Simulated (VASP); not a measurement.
# Ag (Fm-3m) in VASP: single point with PBE

Aim: the single point of Ag with PBE.

Program: VASP 6.6.1. These are calculated values, not measurements. Logs are shortened: lines on timing, memory, paths and dates and some standing lists are left out, and cuts for length are marked.

### 1 The cell of the first run

The structure is cubic, space group Fm-3m (No. 225). The conventional cell has a = 4.147 Å, b = 4.147 Å, c = 4.147 Å, α = 90.00°, β = 90.00°, γ = 90.00°. Within 3.9 Å of Ag (site symmetry m-3m) lie 12 Ag at 2.93 Å.

### 2 Single point, PBE

INCAR reads:

```
SYSTEM = Ag
PREC     = Accurate       ! precision mode
ENCUT    = 500            ! plane-wave cutoff, eV
EDIFF    = 1E-6           ! SCF threshold, eV
ISMEAR   = 0              ! smearing method
SIGMA    = 0.1            ! smearing width, eV
LREAL    = .FALSE.        ! projectors in reciprocal space
LASPH    = .TRUE.         ! aspherical terms in the spheres
NELM     = 120            ! most SCF steps
ALGO     = Normal         ! electronic algorithm
ISIF     = 2              ! what is computed and relaxed
LWAVE    = .FALSE.        ! write WAVECAR
LCHARG   = .FALSE.        ! write CHGCAR
GGA      = PE             ! functional
NBANDS   = 12             ! bands
GGA_COMPAT= .FALSE.
```

KPOINTS reads:

```
Automatic mesh
0
G
  18 18 18
  0 0 0
```

POSCAR reads:

```
Ag
1.0
    0.0000000000      2.0736507073      2.0736507073
    2.0736507073      0.0000000000      2.0736507073
    2.0736507073      2.0736507073      0.0000000000
Ag
1
Direct
    0.0000000000      0.0000000000      0.0000000000
```

Potentials or basis: VASP PAW PBE potentials, release 64 (Ag).

On the command line:

```bash
$ cat potpaw_PBE.64/Ag/POTCAR > POTCAR
$ mpirun -np 1 vasp_std > vasp.out
```

OUTCAR:

```text
SYSTEM = Ag
   PREC = Accurate
   ENCUT = 500
   EDIFF = 1E-6
   ISMEAR = 0
   LREAL = .FALSE.
   LASPH = .TRUE.
   NELM = 120
   ISIF = 2
   GGA = PE

 ion  position               nearest neighbor table
   1  0.000  0.000  0.000-

  LATTYP: Found a face centered cubic cell.
 ALAT       =     4.1473014146

  Lattice vectors:

 A1 = (   0.0000000000,   2.0736507073,   2.0736507073)
 A2 = (   2.0736507073,   0.0000000000,   2.0736507073)
 A3 = (   2.0736507073,   2.0736507073,   0.0000000000)

Analysis of symmetry for initial positions (statically):
=====================================================================
 Subroutine PRICEL returns:
 Original cell was already a primitive cell.

 Routine SETGRP: Setting up the symmetry group for a
 face centered cubic supercell.

 Subroutine GETGRP returns: Found 48 space group operations
 (whereof 48 operations were pure point group operations)
 out of a pool of 48 trial point group operations.

The static configuration has the point symmetry O_h .

Analysis of symmetry for dynamics (positions and initial velocities):
=====================================================================
 Subroutine PRICEL returns:
 Original cell was already a primitive cell.

 Routine SETGRP: Setting up the symmetry group for a
 face centered cubic supercell.

 Subroutine GETGRP returns: Found 48 space group operations
 (whereof 48 operations were pure point group operations)
 out of a pool of 48 trial point group operations.

The dynamic configuration has the point symmetry O_h .

 Subroutine INISYM returns: Found 48 space group operations
 (whereof 48 operations are pure point group operations),
 and found     1 'primitive' translations

----------------------------------------------------------------------------------------

                                     Primitive cell

  volume of cell :      17.8335

  direct lattice vectors                    reciprocal lattice vectors
     0.000000000  2.073650707  2.073650707    -0.241120647  0.241120647  0.241120647
     2.073650707  0.000000000  2.073650707     0.241120647 -0.241120647  0.241120647
     2.073650707  2.073650707  0.000000000     0.241120647  0.241120647 -0.241120647

  length of vectors
     2.932584954  2.932584954  2.932584954     0.417633211  0.417633211  0.417633211

  position of ions in fractional coordinates (direct lattice)
     0.000000000  0.000000000  0.000000000

  ion indices of the primitive-cell ions
   primitive index   ion index
                 1           1

----------------------------------------------------------------------------------------

 KPOINTS: Automatic mesh

Automatic generation of k-mesh.
 Grid dimensions read from file:
 generate k-points for:   18   18   18

 Generating k-lattice:

  Cartesian coordinates                     Fractional coordinates (reciprocal lattice)
    -0.013395591  0.013395591  0.013395591     0.055555556  0.000000000  0.000000000
     0.013395591 -0.013395591  0.013395591     0.000000000  0.055555556  0.000000000
     0.013395591  0.013395591 -0.013395591     0.000000000  0.000000000  0.055555556

  Length of vectors
     0.023201845  0.023201845  0.023201845

  Shift w.r.t. Gamma in fractional coordinates (k-lattice)
     0.000000000  0.000000000  0.000000000

 Subroutine IBZKPT returns following result:
 ===========================================

 Found    195 irreducible k-points:

 Following reciprocal coordinates:
            Coordinates               Weight
  0.000000  0.000000  0.000000      1.000000
  0.055556  0.000000  0.000000      8.000000
  0.111111  0.000000  0.000000      8.000000
  0.166667  0.000000  0.000000      8.000000
  0.222222  0.000000  0.000000      8.000000
  0.277778  0.000000  0.000000      8.000000
[... 16 lines left out ...]
 -0.277778  0.055556  0.000000     24.000000
 -0.222222  0.055556  0.000000     24.000000
 [... further k-points ...]
   k-points           NKPTS =    195   k-points in BZ     NKDIM =    195   number of bands    NBANDS=     12
   number of dos      NEDOS =    301   number of ions     NIONS =      1
   total plane-waves  NPLWV =  13824
   dimension x,y,z NGX =    24 NGY =   24 NGZ =   24
   dimension x,y,z NGXF=    48 NGYF=   48 NGZF=   48
   ions per type =               1
   NGX,Y,Z   is equivalent  to a cutoff of  13.61, 13.61, 13.61 a.u.
   NGXF,Y,Z  is equivalent  to a cutoff of  27.21, 27.21, 27.21 a.u.
 SYSTEM =  Ag
   PREC   = accura    normal or accurate (medium, high low for compatibility)
   ISTART =      0    job   : 0-new  1-cont  2-samecut
   ICHARG =      2    charge: 1-file 2-atom 10-const
   ISPIN  =      1    spin polarized calculation?
   LNONCOLLINEAR =      F non collinear calculations
   LSORBIT =      F    spin-orbit coupling
   LASPH  =      T    aspherical Exc in radial PAW
   ENCUT  =  500.0 eV  36.75 Ry    6.06 a.u.   5.35  5.35  5.35*2*pi/ulx,y,z
   NELM   =    120;   NELMIN=  2; NELMDL= -5     # of ELM steps
   EDIFF  = 0.1E-05   stopping-criterion for ELM
   LREAL  =      F    real-space projection
   EDIFFG = 0.1E-04   stopping-criterion for IOM
   NSW    =      0    number of steps for IOM
   IBRION =     -1    ionic relax: 0-MD 1-quasi-New 2-CG
   NFREE  =      0    steps in history (QN), initial steepest desc. (CG)
   ISIF   =      2    stress and relaxation
   ISYM   =      2    0-nonsym 1-usesym 2-fastsym
   POTIM  = 0.5000    time-step for ionic-motion
   TEBEG  =    0.0;   TEEND  =   0.0 temperature during run
   PSTRESS=    0.0 pullay stress
   NELECT =      11.0000    total number of electrons
   NUPDOWN=      -1.0000    fix difference up-down
   EMIN   =  10.00;   EMAX   =-10.00  energy-range for DOS
   EFERMI =   0.00;   METHOD = LEGACY
   ISMEAR =     0;   SIGMA  =   0.10  broadening in eV -4-tet -1-fermi 0-gaus
   EFERMI_NEDOS =   21; number of points for ismear=-14 and -15
   IALGO  =     38    algorithm
   IMIX   =      4    mixing-type and parameters
     AMIX     =   0.40;   BMIX     =  1.00
     AMIX_MAG =   1.60;   BMIX_MAG =  1.00
  volume/ion in A,a.u.               =      17.83       120.35
  Fermi-wavevector in a.u.,A,eV,Ry     =   1.393564  2.633453 26.422779  1.942019
  Thomas-Fermi vector in A             =   2.517197
   LORBIT       =      0    0 simple, 1 ext, 2 COOP (PROOUT), +10 PAW based schemes
   GGA     = PE    functional components
   LHFCALC =     F    Hartree Fock is set to
   AEXX    =    0.0000 exact exchange contribution
   IVDW    =     0    specifies the selected vdW correction
   LEPSILON=     F    determine dielectric tensor
   LRPA    =     F    only Hartree local field effects (RPA)
 non-spin polarized calculation
 Gauss-broadening in eV      SIGMA  =   0.10
  energy-cutoff  :      500.00
  volume of cell :       17.83
 maximum number of plane-waves:       467
 NGX is ok and might be reduce to    24

 number of electron      11.0000000 magnetization

 Free energy of the ion-electron system (eV)
  ---------------------------------------------------
  ext. energy  EPLUGINS =         0.00000000
  ---------------------------------------------------
  free energy    TOTEN  =        -2.72084917 eV

  energy without entropy =       -2.71976350  energy(sigma->0) =       -2.72030633

 E-fermi :   7.7903     XC(G=0): -11.9437

 val. band max:        7.7597444021   @ k =   0.5000   0.1667   0.0556
 cond. band min:       7.8997288503   @ k =   0.5000   0.3333   0.1111
 fundamental gap:      0.1399844482
 Fermi energy:         7.7902533654

 k-point     1 :       0.0000    0.0000    0.0000
  band No.  band energies     occupation
      1       0.3779      2.00000
      2       3.1725      2.00000
      3       3.1725      2.00000
      4       3.1725      2.00000
      5       4.1269      2.00000
      6       4.1269      2.00000
      7      23.7418      0.00000
      8      27.0543      0.00000
      9      27.0543      0.00000
     10      27.0543      0.00000
     11      31.7547      0.00000
     12      32.6170      0.00000

 k-point     2 :       0.0556    0.0000    0.0000
  band No.  band energies     occupation
      1       0.4712      2.00000
      2       3.1521      2.00000
      3       3.1976      2.00000
      4       3.1976      2.00000
      5       4.1174      2.00000
      6       4.1174      2.00000
      7      23.7467      0.00000
      8      26.2130      0.00000
      9      27.0795      0.00000
     10      27.0795      0.00000
     11      31.7653      0.00000
     12      32.5304      0.00000

 k-point     3 :       0.1111    0.0000    0.0000
  band No.  band energies     occupation
      1       0.7410      2.00000
      2       3.1049      2.00000
      3       3.2629      2.00000
      4       3.2629      2.00000
      5       4.0989      2.00000
      6       4.0989      2.00000
      7      23.3878      0.00000
      8      24.8982      0.00000
      9      27.1335      0.00000
     10      27.1335      0.00000
     11      30.9450      0.00000
     12      32.2053      0.00000
[... 286 lines left out ...]
 k-point    23 :      -0.2778    0.0556    0.0000
  band No.  band energies     occupation
      1       1.8759      2.00000
      2       3.2963      2.00000
      3       3.3527      2.00000
      4       3.7984      2.00000
      5       4.2627      2.00000
      6       4.7489      2.00000
      7      16.9314      0.00000
      8      23.5107      0.00000
      9      25.4670      0.00000
     10      27.7171      0.00000
     11      29.6378      0.00000
     12      29.7930      0.00000

 k-point    24 :      -0.2222    0.0556    0.0000
  band No.  band energies     occupation
      1       1.7381      2.00000
      2       3.1976      2.00000
      3       3.3998      2.00000
      4       3.4268      2.00000
      5       4.0860      2.00000
      6       4.4287      2.00000
      7      19.0434      0.00000
      8      23.7986      0.00000
      9      26.0111      0.00000
     10      28.4098      0.00000
     11      29.1623      0.00000
     12      30.0675      0.00000

 [... further k-points ...]

------------------------ aborting loop because EDIFF is reached ----------------------------------------

  FORCE on cell =-STRESS in cart. coord.  units (eV):
  Direction    XX          YY          ZZ          XY          YZ          ZX
  --------------------------------------------------------------------------------------
  -------------------------------------------------------------------------------------
  Total       -0.0084624     -0.0084624     -0.0084624     -0.0000000     -0.0000000     -0.0000000
  in kB       -0.7602698     -0.7602698     -0.7602698     -0.0000000     -0.0000000     -0.0000000
  external PRESSURE =      -0.7602698 kB  Pullay stress =       0.0000000 kB

 VOLUME and BASIS-vectors are now :
 -----------------------------------------------------------------------------
  energy-cutoff  :      500.00
  volume of cell :       17.83
      direct lattice vectors                 reciprocal lattice vectors
     0.000000000  2.073650707  2.073650707    -0.241120647  0.241120647  0.241120647
     2.073650707  0.000000000  2.073650707     0.241120647 -0.241120647  0.241120647
     2.073650707  2.073650707  0.000000000     0.241120647  0.241120647 -0.241120647

 POSITION                                       TOTAL-FORCE (eV/Angst)
 -----------------------------------------------------------------------------------
      0.00000      0.00000      0.00000         0.000000      0.000000      0.000000
 -----------------------------------------------------------------------------------
    total drift:                               -0.000000      0.000000     -0.000000

  FREE ENERGIE OF THE ION-ELECTRON SYSTEM (eV)
  ---------------------------------------------------
  free  energy   TOTEN  =        -2.7208491676 eV

  energy  without entropy=       -2.7197634983  energy(sigma->0) =       -2.72030633
```

Run time: 20 s. Hardware: 1 thread of Intel Xeon 8481C, shared host; peak memory 0.17 GiB.

Results:

```yaml
Free_energy: -2.7208 eV
Pressure: -0.1 GPa
Band_gap_on_the_k_mesh: zero (an odd number of electrons rules out a gap without spin polarisation)
```

Levels at points of the mesh, in eV from the Fermi level:
```csv
k point,band 3,band 4,band 5,band 6,band 7,band 8,band 9,band 10
"(0.00, 0.00, 0.00)",-4.62,-4.62,-3.66,-3.66,15.95,19.26,19.26,19.26
"(0.50, 0.00, 0.00)",-4.64,-2.93,-2.93,-0.25,3.39,15.18,17.44,17.44
"(0.50, 0.50, 0.00)",-2.96,-2.74,-2.74,1.68,6.43,10.47,10.47,16.69
```

The gap in the log of VASP goes by the Fermi energy; the results here count the filled bands.